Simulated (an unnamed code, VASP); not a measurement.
## MgO in VASP and in the unnamed code

```
Mg O
1.0
     0.00000    2.10600    2.10600
     2.10600    0.00000    2.10600
     2.10600    2.10600    0.00000
Mg O
1 1
Direct
  0.00000 0.00000 0.00000
  0.50000 0.50000 0.50000
```

Alike in both runs: task single point; functional PBE; k mesh 8 × 8 × 8; occupations gaussian, width 0.1 eV; no spin polarisation.

```csv
,VASP,unnamed code
version,VASP 6.6.1,unnamed code
potentials or method,"VASP PAW PBE potentials, release 64 (Mg_sv, O)","scalar-relativistic, plane waves, PAW"
plane-wave cutoff (eV),840,420
valence electrons in the cell,16,16
```

The unnamed code gave:

```
gap on the k mesh at the Fermi level (eV) : 4.75
least direct gap on the mesh (eV)         : 4.75
pressure (GPa)                            : 4.8
```

Question: Estimate VASP's values.

Answer: gap on the k mesh at the Fermi level (eV): 4.74; least direct gap on the mesh (eV): 4.74; pressure (GPa): 4.8.

Run times:

- unnamed code: 0.44 s of wall time on 4 threads of an Intel Xeon Platinum 8375C (Ice Lake), started by `dft run input.yaml --threads 4 --pin off --max-ram 10240MiB --backend cpu --events-out ev --progress --plain --runs-dir out`.

Each run was timed once on a shared host, so it is rough. A time includes anything else that the run computed. The unnamed code was a development build.
